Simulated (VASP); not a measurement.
# GaCuSe2 (I-42d) in VASP: single point with PBEsol

Aim: the single point of GaCuSe2 with PBEsol.

Everything below comes from runs of VASP 6.6.1. Logs are shortened: lines on timing, memory, paths and dates and some standing lists are left out, and cuts for length are marked.

**Experimental background.**

“Growth and anisotropy of transport properties of CuGaSe2 single crystals”, 2018, pmc:6251020 reports, for a bulk crystal of GaCuSe2: band gap 1.7 eV.

The results are compared with them further down.

## 1. The cell of the first run

It takes space group I-42d (No. 122, tetragonal). Conventional cell: a = 5.619 Å, b = 5.619 Å, c = 11.026 Å, α = 90.00°, β = 90.00°, γ = 90.00°. Within 3.2 Å of Ga (site symmetry -4) lie 4 Se at 2.42 Å. Cu (site symmetry -4) has 4 Se at 2.42 Å within 3.2 Å. Se (site symmetry 2) has 2 Ga at 2.42 Å and 2 Cu at 2.42 Å within 3.2 Å.

## 2. Single point, PBEsol

Contents of INCAR:

```
PREC = Accurate
ENCUT = 600
EDIFF = 1E-6
ISMEAR = 0
SIGMA = 0.01
LREAL = False
LASPH = True
NELM = 120
ALGO = Normal
ISIF = 2
LWAVE = False
LCHARG = True
GGA = PS
LELF = True
LVHAR = True
NBANDS = 46
GGA_COMPAT = False
```

Contents of KPOINTS:

```
Automatic mesh
0
Gamma
  5 5 5
```

Contents of POSCAR:

```
GaCuSe2
1.0
   -2.8095500000      2.8095500000      5.5130000000
    2.8095500000     -2.8095500000      5.5130000000
    2.8095500000      2.8095500000     -5.5130000000
Ga Cu Se
2 2 4
Direct
    0.5000000000      0.5000000000      0.0000000000
    0.2500000000      0.7500000000      0.5000000000
    0.0000000000      0.0000000000      0.0000000000
    0.7500000000      0.2500000000      0.5000000000
    0.3750000000      0.3756200000      0.5006200000
    0.6243800000      0.1250000000      0.9993800000
    0.8750000000      0.8743800000      0.4993800000
    0.1256200000      0.6250000000      0.0006200000
```

Potentials or basis: VASP PAW PBE potentials, release 64 (Ga_d, Cu, Se).

Started as:

```console
$ cat potpaw_PBE.64/Ga_d/POTCAR potpaw_PBE.64/Cu/POTCAR potpaw_PBE.64/Se/POTCAR > POTCAR
$ mpirun -np 1 vasp_std > vasp.out
```

OUTCAR:

```text
PREC = Accurate
   ENCUT = 600
   EDIFF = 1E-6
   ISMEAR = 0
   LREAL = False
   LASPH = True
   NELM = 120
   ISIF = 2
   GGA = PS

 ion  position               nearest neighbor table
   1  0.500  0.500  0.000-   7 2.42   8 2.42   5 2.42   6 2.42
   2  0.250  0.750  0.500-   5 2.42   6 2.42   8 2.42   7 2.42
   3  0.000  0.000  0.000-   6 2.42   8 2.42   7 2.42   5 2.42
   4  0.750  0.250  0.500-   5 2.42   7 2.42   6 2.42   8 2.42
   5  0.375  0.376  0.501-   2 2.42   1 2.42   4 2.42   3 2.42
   6  0.624  0.125  0.999-   2 2.42   1 2.42   4 2.42   3 2.42
   7  0.875  0.874  0.499-   1 2.42   2 2.42   3 2.42   4 2.42
   8  0.126  0.625  0.001-   1 2.42   2 2.42   3 2.42   4 2.42

  LATTYP: Found a body centered tetragonal cell.
 ALAT       =     5.6191000000
 C/A-ratio  =     1.9622359453

  Lattice vectors:

 A1 = (  -2.8095500000,   2.8095500000,   5.5130000000)
 A2 = (   2.8095500000,  -2.8095500000,   5.5130000000)
 A3 = (   2.8095500000,   2.8095500000,  -5.5130000000)

Analysis of symmetry for initial positions (statically):
=====================================================================
 Subroutine PRICEL returns:
 Original cell was already a primitive cell.

 Routine SETGRP: Setting up the symmetry group for a
 body centered tetragonal supercell.

 Subroutine GETGRP returns: Found  8 space group operations
 (whereof  4 operations were pure point group operations)
 out of a pool of 16 trial point group operations.

The static configuration has the point symmetry S_4 .
 The point group associated with its full space group is D_2d.

Analysis of symmetry for dynamics (positions and initial velocities):
=====================================================================
 Subroutine PRICEL returns:
 Original cell was already a primitive cell.

 Routine SETGRP: Setting up the symmetry group for a
 body centered tetragonal supercell.

 Subroutine GETGRP returns: Found  8 space group operations
 (whereof  4 operations were pure point group operations)
 out of a pool of 16 trial point group operations.

The dynamic configuration has the point symmetry S_4 .
 The point group associated with its full space group is D_2d.

[... 103 lines left out ...]
   EDIFF  = 0.1E-05   stopping-criterion for ELM
   LREAL  =      F    real-space projection
   EDIFFG = 0.1E-04   stopping-criterion for IOM
   NSW    =      0    number of steps for IOM
   IBRION =     -1    ionic relax: 0-MD 1-quasi-New 2-CG
   NFREE  =      0    steps in history (QN), initial steepest desc. (CG)
   ISIF   =      2    stress and relaxation
   ISYM   =      2    0-nonsym 1-usesym 2-fastsym
   POTIM  = 0.5000    time-step for ionic-motion
   TEBEG  =    0.0;   TEEND  =   0.0 temperature during run
   PSTRESS=    0.0 pullay stress
   NELECT =      72.0000    total number of electrons
   NUPDOWN=      -1.0000    fix difference up-down
   EMIN   =  10.00;   EMAX   =-10.00  energy-range for DOS
   EFERMI =   0.00;   METHOD = LEGACY
   ISMEAR =     0;   SIGMA  =   0.01  broadening in eV -4-tet -1-fermi 0-gaus
   EFERMI_NEDOS =   21; number of points for ismear=-14 and -15
   IALGO  =     38    algorithm
   IMIX   =      4    mixing-type and parameters
     AMIX     =   0.40;   BMIX     =  1.00
     AMIX_MAG =   1.60;   BMIX_MAG =  1.00
  volume/ion in A,a.u.               =      21.76       146.83
  Fermi-wavevector in a.u.,A,eV,Ry     =   1.219772  2.305034 20.243327  1.487843
  Thomas-Fermi vector in A             =   2.355012
   LORBIT       =      0    0 simple, 1 ext, 2 COOP (PROOUT), +10 PAW based schemes
   GGA     = PS    functional components
   LHFCALC =     F    Hartree Fock is set to
   AEXX    =    0.0000 exact exchange contribution
   IVDW    =     0    specifies the selected vdW correction
   LEPSILON=     F    determine dielectric tensor
   LRPA    =     F    only Hartree local field effects (RPA)
 non-spin polarized calculation
 Gauss-broadening in eV      SIGMA  =   0.01
  energy-cutoff  :      600.00
  volume of cell :      174.07
 maximum number of plane-waves:      5839
 NGX is ok and might be reduce to    54

 number of electron      72.0000027 magnetization

 Free energy of the ion-electron system (eV)
  ---------------------------------------------------
  ext. energy  EPLUGINS =         0.00000000
  ---------------------------------------------------
  free energy    TOTEN  =       -34.36269052 eV

  energy without entropy =      -34.36269052  energy(sigma->0) =      -34.36269052

 E-fermi :   3.9800     XC(G=0):  -9.8341

 val. band max:        3.8862734771   @ k =   0.0000   0.0000   0.0000
 cond. band min:       4.0675975613   @ k =   0.0000   0.0000   0.0000
 fundamental gap:      0.1813240842
 Fermi energy:         3.9800010011

 k-point     1 :       0.0000    0.0000    0.0000
  band No.  band energies     occupation
      1     -11.6364      2.00000
      2     -11.6364      2.00000
      3     -11.6356      2.00000
      4     -11.4735      2.00000
      5     -11.4587      2.00000
      6     -11.4587      2.00000
[... 871 lines left out ...]
     45      10.0467      0.00000
     46      10.0467      0.00000

------------------------ aborting loop because EDIFF is reached ----------------------------------------

  FORCE on cell =-STRESS in cart. coord.  units (eV):
  Direction    XX          YY          ZZ          XY          YZ          ZX
  --------------------------------------------------------------------------------------
  -------------------------------------------------------------------------------------
  Total       -0.6326192     -0.6326192     -0.3827625      0.0000000      0.0000000      0.0000000
  in kB       -5.8227940     -5.8227940     -3.5230476      0.0000000      0.0000000      0.0000000
  external PRESSURE =      -5.0562119 kB  Pullay stress =       0.0000000 kB

 VOLUME and BASIS-vectors are now :
 -----------------------------------------------------------------------------
  energy-cutoff  :      600.00
  volume of cell :      174.07
      direct lattice vectors                 reciprocal lattice vectors
    -2.809550000  2.809550000  5.513000000     0.000000000  0.177964443  0.090694722
     2.809550000 -2.809550000  5.513000000     0.177964443  0.000000000  0.090694722
     2.809550000  2.809550000 -5.513000000     0.177964443  0.177964443  0.000000000

 POSITION                                       TOTAL-FORCE (eV/Angst)
 -----------------------------------------------------------------------------------
      0.00000      0.00000      5.51300        -0.000000     -0.000000      0.000000
      2.80955     -0.00000      2.75650        -0.000000     -0.000000      0.000000
      0.00000      0.00000      0.00000        -0.000000     -0.000000      0.000000
     -0.00000      2.80955      2.75650        -0.000000     -0.000000     -0.000000
      1.40826      1.40478      1.37825        -0.408763     -0.000000     -0.000000
      1.40477      4.21084     -1.37825        -0.000000      0.408763      0.000000
      1.40129      1.40477      6.89125         0.408763     -0.000000      0.000000
      1.40478     -1.40129      4.13475        -0.000000     -0.408763     -0.000000
 -----------------------------------------------------------------------------------
    total drift:                               -0.000002     -0.000002     -0.000003

  FREE ENERGIE OF THE ION-ELECTRON SYSTEM (eV)
  ---------------------------------------------------
  free  energy   TOTEN  =       -34.3626905245 eV

  energy  without entropy=      -34.3626905245  energy(sigma->0) =      -34.36269052
```

stdout:

```text
POSCAR found type information on POSCAR GaCuSe
 POSCAR found :  3 types and       8 ions
 scaLAPACK will be used
 -----------------------------------------------------------------------------
|                                                                             |
|                                                                             |
|     You enforced a specific xc type in the INCAR file but a different       |
|     I HOPE YOU KNOW WHAT YOU ARE DOING!                                     |
|                                                                             |
 -----------------------------------------------------------------------------

 LDA part: xc-table for (Slater+PW92), standard interpolation
 POSCAR, INCAR and KPOINTS ok, starting setup
 FFT: planning ... GRIDC
 FFT: planning ... GRID_SOFT
 FFT: planning ... GRID
 WAVECAR not read
 entering main loop
```

Wall time 7.2 min (1 thread of Intel Xeon 8481C, shared host); peak memory 0.5 GiB.

Results:

```
Free energy            : -34.3627 eV
Pressure               : -0.5 GPa
Largest force          : 0.409 eV/Å
Band gap on the k mesh : 0.18 eV
```

Forces on the atoms (eV/Å):
```
Ga   0.000  0.000  0.000
Ga   0.000  0.000  0.000
Cu   0.000  0.000  0.000
Cu   0.000  0.000  0.000
Se  -0.409  0.000  0.000
Se   0.000  0.409  0.000
Se   0.409  0.000  0.000
Se   0.000 -0.409  0.000
```

Caveat: semilocal functionals underestimate gaps, and a narrow one can read as zero; the PAW data sets were made with another functional, which shifts forces and pressure a little.

## 3. Against experiment

Step 2. A measured gap of GaCuSe2 is 1.7 eV (“Growth and anisotropy of transport properties of CuGaSe2 single crystals”, 2018, pmc:6251020); the calculated 0.18 eV misses it by -1.52 eV. So large a miss can be the level of theory's own, or it may mean another phase, state or a wrong row. 2 values of this kind are on record in papers (1.7 to 1.72 eV); this one was drawn at random among those near their median. Spin-orbit coupling on Ga, Se is left out. The value is that of PBEsol, without temperature or zero-point motion. Semilocal functionals fall short of measured gaps as a rule.
